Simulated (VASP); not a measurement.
# Te2O (P4/nmm) in VASP: single point with PBE

Aim: the single point of Te2O with PBE.

Program: VASP 6.6.1. These are calculated values, not measurements. Logs are shortened: lines on timing, memory, paths and dates and some standing lists are left out, and cuts for length are marked.

## 1. The cell of the first run

The structure is tetragonal, space group P4/nmm (No. 129). Conventional cell: a = 4.464 Å, b = 4.464 Å, c = 6.810 Å, α = 90.00°, β = 90.00°, γ = 90.00°. Te (site symmetry -4m2) has 8 Te at 2.89 to 3.16 Å and 4 O at 3.03 Å within 3.8 Å. Within 3.9 Å of Te (site symmetry 4mm) lie 4 Te at 2.89 Å and 6 O at 2.93 to 3.88 Å. O (site symmetry 4mm) has 10 Te at 2.93 to 3.88 Å within 3.9 Å.

## 2. Single point, PBE

Contents of INCAR:

```
PREC     = Accurate       # precision mode
ENCUT    = 600            # plane-wave cutoff, eV
EDIFF    = 1E-6           # SCF threshold, eV
ISMEAR   = 0              # smearing method
SIGMA    = 0.1            # smearing width, eV
LREAL    = F              # projectors in reciprocal space
LASPH    = T              # aspherical terms in the spheres
NELM     = 120            # most SCF steps
ALGO     = Normal         # electronic algorithm
ISIF     = 2              # what is computed and relaxed
LWAVE    = F              # write WAVECAR
LCHARG   = T              # write CHGCAR
GGA      = PE             # functional
LELF     = T              # ELF
LVHAR    = T            
NBANDS   = 27             # bands
GGA_COMPAT= F
```

Contents of KPOINTS:

```
regular mesh
0
Gamma
  4 4 4
```

Contents of POSCAR:

```
Te2O
1.0
    4.4635312870      0.0000000000      0.0000000000
    0.0000000000      4.4635312870      0.0000000000
    0.0000000000      0.0000000000      6.8104631937
Te O
4 2
Direct
    0.0000000000      0.0000000000      0.0000000000
    0.5000000000      0.5000000000      0.0000000000
    0.0000000000      0.5000000000      0.2700000000
    0.5000000000      0.0000000000      0.7300000000
    0.0000000000      0.5000000000      0.7000000000
    0.5000000000      0.0000000000      0.3000000000
```

Potentials or basis: VASP PAW PBE potentials, release 64 (Te, O).

Started as:

```console
$ cat potpaw_PBE.64/Te/POTCAR potpaw_PBE.64/O/POTCAR > POTCAR
$ mpirun -np 1 vasp_std > vasp.out
```

OUTCAR:

```text
PREC = Accurate
   ENCUT = 600
   EDIFF = 1E-6
   ISMEAR = 0
   LREAL = F
   LASPH = T
   NELM = 120
   ISIF = 2
   GGA = PE

 ion  position               nearest neighbor table
   1  0.000  0.000  0.000-   3 2.89   4 2.89   3 2.89   4 2.89   2 3.16   2 3.16   2 3.16   2 3.16

   2  0.500  0.500  0.000-   3 2.89   4 2.89   4 2.89   3 2.89   1 3.16   1 3.16   1 3.16   1 3.16

   3  0.000  0.500  0.270-   1 2.89   2 2.89   1 2.89   2 2.89
   4  0.500  0.000  0.730-   1 2.89   2 2.89   2 2.89   1 2.89
   5  0.000  0.500  0.700-
   6  0.500  0.000  0.300-

  LATTYP: Found a simple tetragonal cell.
 ALAT       =     4.4635312870
 C/A-ratio  =     1.5258016032

  Lattice vectors:

 A1 = (   4.4635312870,   0.0000000000,   0.0000000000)
 A2 = (   0.0000000000,   4.4635312870,   0.0000000000)
 A3 = (   0.0000000000,   0.0000000000,   6.8104631937)

Analysis of symmetry for initial positions (statically):
=====================================================================
 Subroutine PRICEL returns:
 Original cell was already a primitive cell.

 Routine SETGRP: Setting up the symmetry group for a
 simple tetragonal supercell.

 Subroutine GETGRP returns: Found 16 space group operations
 (whereof  8 operations were pure point group operations)
 out of a pool of 16 trial point group operations.

The static configuration has the point symmetry D_2d.
 The point group associated with its full space group is D_4h.

Analysis of symmetry for dynamics (positions and initial velocities):
=====================================================================
 Subroutine PRICEL returns:
 Original cell was already a primitive cell.

 Routine SETGRP: Setting up the symmetry group for a
 simple tetragonal supercell.

 Subroutine GETGRP returns: Found 16 space group operations
 (whereof  8 operations were pure point group operations)
 out of a pool of 16 trial point group operations.

The dynamic configuration has the point symmetry D_2d.
 The point group associated with its full space group is D_4h.

 Subroutine INISYM returns: Found 16 space group operations
 (whereof  8 operations are pure point group operations),
 and found     1 'primitive' translations

----------------------------------------------------------------------------------------

                                     Primitive cell
[... 92 lines left out ...]
   EDIFF  = 0.1E-05   stopping-criterion for ELM
   LREAL  =      F    real-space projection
   EDIFFG = 0.1E-04   stopping-criterion for IOM
   NSW    =      0    number of steps for IOM
   IBRION =     -1    ionic relax: 0-MD 1-quasi-New 2-CG
   NFREE  =      0    steps in history (QN), initial steepest desc. (CG)
   ISIF   =      2    stress and relaxation
   ISYM   =      2    0-nonsym 1-usesym 2-fastsym
   POTIM  = 0.5000    time-step for ionic-motion
   TEBEG  =    0.0;   TEEND  =   0.0 temperature during run
   PSTRESS=    0.0 pullay stress
   NELECT =      36.0000    total number of electrons
   NUPDOWN=      -1.0000    fix difference up-down
   EMIN   =  10.00;   EMAX   =-10.00  energy-range for DOS
   EFERMI =   0.00;   METHOD = LEGACY
   ISMEAR =     0;   SIGMA  =   0.10  broadening in eV -4-tet -1-fermi 0-gaus
   EFERMI_NEDOS =   21; number of points for ismear=-14 and -15
   IALGO  =     38    algorithm
   IMIX   =      4    mixing-type and parameters
     AMIX     =   0.40;   BMIX     =  1.00
     AMIX_MAG =   1.60;   BMIX_MAG =  1.00
  volume/ion in A,a.u.               =      22.61       152.61
  Fermi-wavevector in a.u.,A,eV,Ry     =   1.051956  1.987909 15.056373  1.106612
  Thomas-Fermi vector in A             =   2.187020
   LORBIT       =      0    0 simple, 1 ext, 2 COOP (PROOUT), +10 PAW based schemes
   GGA     = PE    functional components
   LHFCALC =     F    Hartree Fock is set to
   AEXX    =    0.0000 exact exchange contribution
   IVDW    =     0    specifies the selected vdW correction
   LEPSILON=     F    determine dielectric tensor
   LRPA    =     F    only Hartree local field effects (RPA)
 non-spin polarized calculation
 Gauss-broadening in eV      SIGMA  =   0.10
  energy-cutoff  :      600.00
  volume of cell :      135.69
 maximum number of plane-waves:      4608
 NGX is ok and might be reduce to    36

 number of electron      35.9999988 magnetization

 Free energy of the ion-electron system (eV)
  ---------------------------------------------------
  ext. energy  EPLUGINS =         0.00000000
  ---------------------------------------------------
  free energy    TOTEN  =       -18.16652679 eV

  energy without entropy =      -18.15171054  energy(sigma->0) =      -18.15911866

 E-fermi :   6.8415     XC(G=0):  -9.7910

 val. band max:        6.8329348309   @ k =   0.5000   0.5000   0.0000
 cond. band min:       6.8726276752   @ k =   0.2500   0.2500   0.5000
 fundamental gap:      0.0396928444
 Fermi energy:         6.8415499100

 k-point     1 :       0.0000    0.0000    0.0000
  band No.  band energies     occupation
      1      -9.9879      2.00000
      2      -9.3066      2.00000
      3      -8.1174      2.00000
      4      -5.6283      2.00000
      5      -3.5735      2.00000
      6      -3.0477      2.00000
[... 529 lines left out ...]
     26      13.8575      0.00000
     27      14.0119      0.00000

------------------------ aborting loop because EDIFF is reached ----------------------------------------

  FORCE on cell =-STRESS in cart. coord.  units (eV):
  Direction    XX          YY          ZZ          XY          YZ          ZX
  --------------------------------------------------------------------------------------
  -------------------------------------------------------------------------------------
  Total        6.1477475      6.1477475     -2.9306909      0.0000000      0.0000000      0.0000000
  in kB       72.5926732     72.5926732    -34.6056320      0.0000000      0.0000000      0.0000000
  external PRESSURE =      36.8599048 kB  Pullay stress =       0.0000000 kB

 VOLUME and BASIS-vectors are now :
 -----------------------------------------------------------------------------
  energy-cutoff  :      600.00
  volume of cell :      135.69
      direct lattice vectors                 reciprocal lattice vectors
     4.463531287  0.000000000  0.000000000     0.224037861  0.000000000  0.000000000
     0.000000000  4.463531287  0.000000000     0.000000000  0.224037861  0.000000000
     0.000000000  0.000000000  6.810463194     0.000000000  0.000000000  0.146832891

 POSITION                                       TOTAL-FORCE (eV/Angst)
 -----------------------------------------------------------------------------------
      0.00000      0.00000      0.00000         0.000000      0.000000      0.000000
      2.23177      2.23177      0.00000         0.000000     -0.000000      0.000000
      0.00000      2.23177      1.83883        -0.000000      0.000000      2.407800
      2.23177      0.00000      4.97164         0.000000     -0.000000     -2.407800
      0.00000      2.23177      4.76732        -0.000000     -0.000000      0.439282
      2.23177      0.00000      2.04314         0.000000     -0.000000     -0.439282
 -----------------------------------------------------------------------------------
    total drift:                                0.000000      0.000000     -0.000000

  FREE ENERGIE OF THE ION-ELECTRON SYSTEM (eV)
  ---------------------------------------------------
  free  energy   TOTEN  =       -18.1665267868 eV

  energy  without entropy=      -18.1517105401  energy(sigma->0) =      -18.15911866
```

stdout:

```text
POSCAR found type information on POSCAR TeO
 POSCAR found :  2 types and       6 ions
 scaLAPACK will be used
 LDA part: xc-table for (Slater+PW92), standard interpolation
 POSCAR, INCAR and KPOINTS ok, starting setup
 FFT: planning ... GRIDC
 FFT: planning ... GRID_SOFT
 FFT: planning ... GRID
 WAVECAR not read
 entering main loop
```

Wall time 88 s (1 thread of Intel Xeon 8481C, shared host); peak memory 0.27 GiB.

What came out:

```
Free energy            : -18.1665 eV
Pressure               : 3.7 GPa
Largest force          : 2.408 eV/Å
Band gap on the k mesh : zero (bands 18 and 19 overlap by 1.29 eV)
```

Forces on the atoms (eV/Å):
```
Te   0.000  0.000  0.000
Te   0.000  0.000  0.000
Te   0.000  0.000  2.408
Te   0.000  0.000 -2.408
O    0.000  0.000  0.439
O    0.000  0.000 -0.439
```

Stress tensor (GPa, compression positive):
```
 7.26  0.00  0.00
 0.00  7.26  0.00
 0.00  0.00 -3.46
```

Levels at points of the mesh, in eV from the Fermi level:
| k point | band 15 | band 16 | band 17 | band 18 | band 19 | band 20 | band 21 | band 22 |
| --- | --- | --- | --- | --- | --- | --- | --- | --- |
| (0.00, 0.00, 0.00) | -1.53 | -1.53 | -1.53 | -1.53 | -0.27 | 0.54 | 0.54 | 0.69 |
| (0.50, 0.00, 0.00) | -1.57 | -1.57 | -0.86 | -0.86 | 0.20 | 0.20 | 0.67 | 0.67 |
| (0.50, 0.50, 0.00) | -0.62 | -0.62 | -0.01 | -0.01 | 0.43 | 0.43 | 1.76 | 1.76 |
| (0.00, 0.00, 0.50) | -1.46 | -1.46 | -1.19 | -1.19 | 0.09 | 0.27 | 0.59 | 0.59 |
| (0.50, 0.00, 0.50) | -2.04 | -2.04 | -1.19 | -1.19 | 0.59 | 0.59 | 0.99 | 0.99 |
| (0.50, 0.50, 0.50) | -0.69 | -0.69 | 0.28 | 0.28 | 1.53 | 1.53 | 1.76 | 1.76 |

Caveat: the stress differs along the axes, from -3 to 7 GPa; spin-orbit coupling is left out, which moves the levels of the heavy elements; forces of over 1 eV/Å act on the atoms, so gaps and moduli don't describe the material at rest.

The gap in the log of VASP goes by the Fermi energy; the results here count the filled bands.